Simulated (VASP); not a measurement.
# Ni2H (P1) in VASP: a series of runs

The runs below take Ni2H through single point, with LDA.

All numbers are computed with VASP 6.6.1; they aren't measurements. Logs are shortened: lines on timing, memory, paths and dates and some standing lists are left out, and cuts for length are marked.

**1. The cell of the first run**

The typed cell holds 3 atoms: a = 2.643 Å, b = 2.643 Å, c = 4.308 Å, α = 90.00°, β = 90.00°, γ = 120.00°.

**2. Single point, LDA, collinear spin, ferromagnetic start**

INCAR

```
SYSTEM = Ni2H
  PREC = Accurate
  ENCUT = 520
  EDIFF = 1E-6
  ISMEAR = -1
  SIGMA = 0.05
  LREAL = .False.
  LASPH = .True.
  NELM = 150
  ALGO = Normal
  ISIF = 2
  LWAVE = .False.
  LCHARG = .False.
  ISPIN = 2
  MAGMOM = 1.5 1.5 0
  LORBIT = 11
  LMAXMIX = 4
  NBANDS = 22
```

KPOINTS

```
regular mesh
0
Gamma
  10 10 5
  0 0 0
```

POSCAR

```
Ni2H
1.0
    2.6430000000      0.0000000000      0.0000000000
   -1.3215000000      2.2889051422      0.0000000000
    0.0000000000      0.0000000000      4.3080000000
Ni H
2 1
Direct
    0.3296806008      0.6689539530      0.2657789519
    0.6621423761      0.3347900788      0.7544383852
   -0.0039695869      0.0015066682      0.0085535730
```

Potentials or basis: VASP PAW LDA potentials, release 64 (Ni, H).

Launch:

```
cat potpaw_LDA.64/Ni/POTCAR potpaw_LDA.64/H/POTCAR > POTCAR
mpirun -np 1 vasp_std > vasp.out
```

OUTCAR:

```text
SYSTEM = Ni2H
   PREC = Accurate
   ENCUT = 520
   EDIFF = 1E-6
   ISMEAR = -1
   LREAL = .False.
   LASPH = .True.
   NELM = 150
   ISIF = 2
   ISPIN = 2
   LORBIT = 11

 ion  position               nearest neighbor table
   1  0.330  0.669  0.266-   3 1.88   3 1.89   3 1.89   2 2.60   2 2.60   2 2.60   2 2.68   2 2.68
                             2 2.68
   2  0.662  0.335  0.754-   3 1.88   3 1.88   3 1.88   1 2.60   1 2.60   1 2.60   1 2.68   1 2.68
                             1 2.68
   3  0.996  0.002  0.009-   2 1.88   2 1.88   2 1.88   1 1.88   1 1.89   1 1.89

  LATTYP: Found a hexagonal cell.
 ALAT       =     2.6430000000
 C/A-ratio  =     1.6299659478

  Lattice vectors:

 A1 = (   2.6430000000,   0.0000000000,   0.0000000000)
 A2 = (  -1.3215000000,   2.2889051422,   0.0000000000)
 A3 = (   0.0000000000,   0.0000000000,   4.3080000000)

Analysis of symmetry for initial positions (statically):
=====================================================================
 Subroutine PRICEL returns:
 Original cell was already a primitive cell.

 Routine SETGRP: Setting up the symmetry group for a
 hexagonal supercell.

 Subroutine GETGRP returns: Found  1 space group operations
 (whereof  1 operations were pure point group operations)
 out of a pool of 24 trial point group operations.

The static configuration has the point symmetry C_1 .

Analysis of symmetry for dynamics (positions and initial velocities):
=====================================================================
 Subroutine PRICEL returns:
 Original cell was already a primitive cell.

 Routine SETGRP: Setting up the symmetry group for a
 hexagonal supercell.

 Subroutine GETGRP returns: Found  1 space group operations
 (whereof  1 operations were pure point group operations)
 out of a pool of 24 trial point group operations.

The dynamic configuration has the point symmetry C_1 .

Analysis of structural, dynamic, and magnetic symmetry:
=====================================================================
 Subroutine PRICEL returns:
 Original cell was already a primitive cell.

 Routine SETGRP: Setting up the symmetry group for a
 hexagonal supercell.

 Subroutine GETGRP returns: Found  1 space group operations
 (whereof  1 operations were pure point group operations)
 out of a pool of 24 trial point group operations.

The overall configuration has the point symmetry C_1 .

 Subroutine INISYM returns: Found  1 space group operations
 (whereof  1 operations are pure point group operations),
 and found     1 'primitive' translations

[... 114 lines left out ...]
   IMIX   =      4    mixing-type and parameters
     AMIX     =   0.40;   BMIX     =  1.00
     AMIX_MAG =   1.60;   BMIX_MAG =  1.00
  volume/ion in A,a.u.               =       8.69        58.62
  Fermi-wavevector in a.u.,A,eV,Ry     =   1.523401  2.878811 31.575750  2.320752
  Thomas-Fermi vector in A             =   2.631850
   LORBIT       =     11    0 simple, 1 ext, 2 COOP (PROOUT), +10 PAW based schemes
   GGA     = CA    functional components
   LHFCALC =     F    Hartree Fock is set to
   AEXX    =    0.0000 exact exchange contribution
   IVDW    =     0    specifies the selected vdW correction
   LEPSILON=     F    determine dielectric tensor
   LRPA    =     F    only Hartree local field effects (RPA)
 spin polarized calculation
  energy-cutoff  :      520.00
  volume of cell :       26.06
 maximum number of plane-waves:       714
   NGX =  9   NGY =  9   NGZ = 17

 number of electron      20.9999996 magnetization       0.4217457

 Free energy of the ion-electron system (eV)
  ---------------------------------------------------
  ext. energy  EPLUGINS =         0.00000000
  ---------------------------------------------------
  free energy    TOTEN  =       -16.52461336 eV

  energy without entropy =      -16.48766215  energy(sigma->0) =      -16.50613776

 E-fermi :   7.4681     XC(G=0): -12.9887

 val. band max:        7.4665241052   @ k =   0.5000   0.2000  -0.2000
 cond. band min:       7.4704035451   @ k =   0.4000  -0.1000   0.0000
 fundamental gap:      0.0038794399
 Fermi energy:         7.4680995184

 spin component 1

 k-point     1 :       0.0000    0.0000    0.0000
  band No.  band energies     occupation
      1      -2.8717      1.00000
      2       3.4157      1.00000
      3       5.1623      1.00000
      4       5.7375      1.00000
      5       5.7388      1.00000
      6       5.7883      1.00000
[... 589 lines left out ...]
     21      32.5802      0.00000
     22      33.1970      0.00000

 [... further k-points ...]

 spin component 2

 k-point     1 :       0.0000    0.0000    0.0000
  band No.  band energies     occupation
      1      -2.8647      1.00000
      2       3.5348      1.00000
      3       5.1766      1.00000
      4       5.9428      1.00000
      5       5.9441      1.00000
      6       5.9841      1.00000
[... 589 lines left out ...]
     21      32.5905      0.00000
     22      33.2324      0.00000

 [... further k-points ...]
[... 5 lines left out ...]
  --------------------------------------------------------------------------------------
  -------------------------------------------------------------------------------------
  Total       -4.5141096     -4.5103824     -4.2909402     -0.0009149     -0.0007777     -0.0006284
  in kB     -277.5121660   -277.2830312   -263.7924699     -0.0562469     -0.0478090     -0.0386321
  external PRESSURE =    -272.8625557 kB  Pullay stress =       0.0000000 kB

 VOLUME and BASIS-vectors are now :
 -----------------------------------------------------------------------------
  energy-cutoff  :      520.00
  volume of cell :       26.06
      direct lattice vectors                 reciprocal lattice vectors
     2.643000000  0.000000000  0.000000000     0.378357927  0.218445051  0.000000000
    -1.321500000  2.288905142  0.000000000     0.000000000  0.436890102  0.000000000
     0.000000000  0.000000000  4.308000000     0.000000000  0.000000000  0.232126277

 POSITION                                       TOTAL-FORCE (eV/Angst)
 -----------------------------------------------------------------------------------
     -0.01268      1.53117      1.14498        -0.000991     -0.002266     -0.006681
      1.30762      0.76630      3.25012         0.001652      0.001550      0.002565
      2.63052      0.00345      0.03685        -0.000661      0.000716      0.004117
 -----------------------------------------------------------------------------------
    total drift:                               -0.000335      0.000081      0.000144

  FREE ENERGIE OF THE ION-ELECTRON SYSTEM (eV)
  ---------------------------------------------------
  free  energy   TOTEN  =       -16.5246133650 eV

  energy  without entropy=      -16.4876621471  energy(sigma->0) =      -16.50613776

 total charge

# of ion       s       p       d       tot
------------------------------------------
    1        0.413   0.429   8.375   9.217
    2        0.414   0.431   8.377   9.222
    3        0.469   0.032   0.000   0.501
--------------------------------------------------
tot          1.296   0.892  16.752  18.940

 magnetization (x)

# of ion       s       p       d       tot
------------------------------------------
    1       -0.001  -0.004   0.225   0.220
    2       -0.001  -0.004   0.216   0.211
    3       -0.002  -0.000   0.000  -0.002
--------------------------------------------------
tot         -0.004  -0.008   0.441   0.429
```

stdout:

```text
POSCAR found type information on POSCAR NiH
 POSCAR found :  2 types and       3 ions
 scaLAPACK will be used
 LDA part: xc-table for (Slater(with rela. corr.)+CA(PZ))
 , standard interpolation
 POSCAR, INCAR and KPOINTS ok, starting setup
 FFT: planning ... GRIDC
 FFT: planning ... GRID_SOFT
 FFT: planning ... GRID
 WAVECAR not read
 entering main loop
```

Wall time 3.4 min (1 thread of Intel Xeon Platinum 8259CL at 2.50GHz (Skylake/Cascade Lake), shared host); peak memory 0.29 GiB.

Results:

```yaml
Free_energy: -16.5246 eV
Pressure: -27.3 GPa
Largest_force: 0.007 eV/Å
Net_moment: 0.42 μB per cell
Site_moments: Ni +0.22, +0.21; H -0.00 μB
Valence_electrons_inside_the_program's_atomic_spheres: Ni 9.22; H 0.50
```

Forces in eV/Å, atoms in the order of the input:
```
Ni  -0.001 -0.002 -0.007
Ni   0.002  0.002  0.003
H   -0.001  0.001  0.004
```

Stress tensor (GPa, compression positive):
```
-27.75  -0.01   0.00
 -0.01 -27.73   0.00
  0.00   0.00 -26.38
```

Levels at points of the mesh, in eV from the Fermi level:
Spin up:
```tsv
k point	band 7	band 8	band 9	band 10	band 11	band 12	band 13	band 14	band 15	band 16
(0.00, 0.00, 0.00)	-1.48	-1.48	-1.17	-1.16	-0.42	-0.41	4.19	14.01	20.73	20.74
(0.50, 0.00, 0.00)	-1.44	-0.30	-0.25	-0.19	0.43	2.20	7.15	7.32	8.16	11.10
(0.00, 0.50, 0.00)	-1.44	-0.30	-0.25	-0.19	0.44	2.20	7.17	7.31	8.17	11.08
(0.50, 0.50, 0.00)	-1.44	-0.30	-0.25	-0.19	0.43	2.20	7.16	7.31	8.17	11.09
```
Spin down:
```csv
k point,band 6,band 7,band 8,band 9,band 10,band 11,band 12,band 13,band 14,band 15
"(0.00, 0.00, 0.00)",-1.48,-1.27,-1.27,-0.97,-0.96,-0.21,-0.21,4.32,14.01,20.77
"(0.50, 0.00, 0.00)",-1.65,-1.24,-0.07,-0.05,0.05,0.64,2.34,7.20,7.39,8.21
"(0.00, 0.50, 0.00)",-1.65,-1.24,-0.07,-0.05,0.05,0.64,2.33,7.21,7.38,8.23
"(0.50, 0.50, 0.00)",-1.65,-1.24,-0.07,-0.05,0.05,0.64,2.34,7.20,7.38,8.22
```

**3. Single point, LDA, collinear spin, ferromagnetic start**

INCAR

```
SYSTEM = Ni2H
PREC = Accurate ; ENCUT = 520
EDIFF = 1E-6 ; ISMEAR = -1
SIGMA = 0.05 ; LREAL = .FALSE.
LASPH = .TRUE. ; NELM = 150
ALGO = Normal ; ISIF = 2
LWAVE = .FALSE. ; LCHARG = .TRUE.
ISPIN = 2 ; MAGMOM = 1.5 1.5 0
LORBIT = 11 ; LMAXMIX = 4
GGA = CA ; LELF = .TRUE.
LVHAR = .TRUE. ; NBANDS = 22
```

KPOINTS

```
Automatic mesh
0
G
  10 10 5
  0 0 0
```

POSCAR

```
Ni2H
1.0
    2.6430000000      0.0000000000      0.0000000000
   -1.3215000000      2.2889051422      0.0000000000
    0.0000000000      0.0000000000      4.3080000000
Ni H
2 1
Direct
    0.3296813197      0.6689553007      0.2657805331
    0.6621413891      0.3347897756      0.7544335502
   -0.0039693188      0.0015056237      0.0085568267
```

Potentials or basis: VASP PAW LDA potentials, release 64 (Ni, H).

Launch:

```
cat potpaw_LDA.64/Ni/POTCAR potpaw_LDA.64/H/POTCAR > POTCAR
mpirun -np 1 vasp_std > vasp.out
```

Run time: 3.7 min. Hardware: 1 thread of Intel Xeon Platinum 8259CL at 2.50GHz (Skylake/Cascade Lake), shared host; peak memory 0.29 GiB.

The run converged. Its results:

```yaml
Free_energy: -16.5246 eV
Pressure: -27.3 GPa
Largest_force: 0.007 eV/Å
Net_moment: 0.42 μB per cell
Site_moments: Ni +0.22, +0.21; H -0.00 μB
Valence_electrons_inside_the_program's_atomic_spheres: Ni 9.22; H 0.50
```

Forces on the atoms (eV/Å):
```
Ni  -0.001 -0.002 -0.007
Ni   0.002  0.002  0.003
H   -0.001  0.001  0.004
```

Stress tensor (GPa, compression positive):
```
-27.75  -0.01   0.00
 -0.01 -27.73   0.00
  0.00   0.00 -26.38
```

Levels at points of the mesh, in eV from the Fermi level:
Spin up:
```
           k point  band 7  band 8  band 9  band 10  band 11  band 12  band 13  band 14  band 15  band 16
(0.00, 0.00, 0.00)   -1.48   -1.48   -1.17    -1.16    -0.42    -0.41     4.19    14.01    20.73    20.74
(0.50, 0.00, 0.00)   -1.44   -0.30   -0.25    -0.19     0.43     2.20     7.15     7.32     8.16    11.10
(0.00, 0.50, 0.00)   -1.44   -0.30   -0.25    -0.19     0.44     2.20     7.17     7.31     8.17    11.08
(0.50, 0.50, 0.00)   -1.44   -0.30   -0.25    -0.19     0.43     2.20     7.16     7.31     8.17    11.09
```
Spin down:
```
           k point  band 7  band 8  band 9  band 10  band 11  band 12  band 13  band 14
(0.00, 0.00, 0.00)   -1.27   -1.27   -0.97    -0.96    -0.21    -0.21     4.32    14.01
(0.50, 0.00, 0.00)   -1.24   -0.07   -0.05     0.05     0.64     2.34     7.20     7.39
(0.00, 0.50, 0.00)   -1.25   -0.07   -0.05     0.05     0.64     2.33     7.21     7.38
(0.50, 0.50, 0.00)   -1.24   -0.07   -0.05     0.05     0.64     2.34     7.20     7.38
```
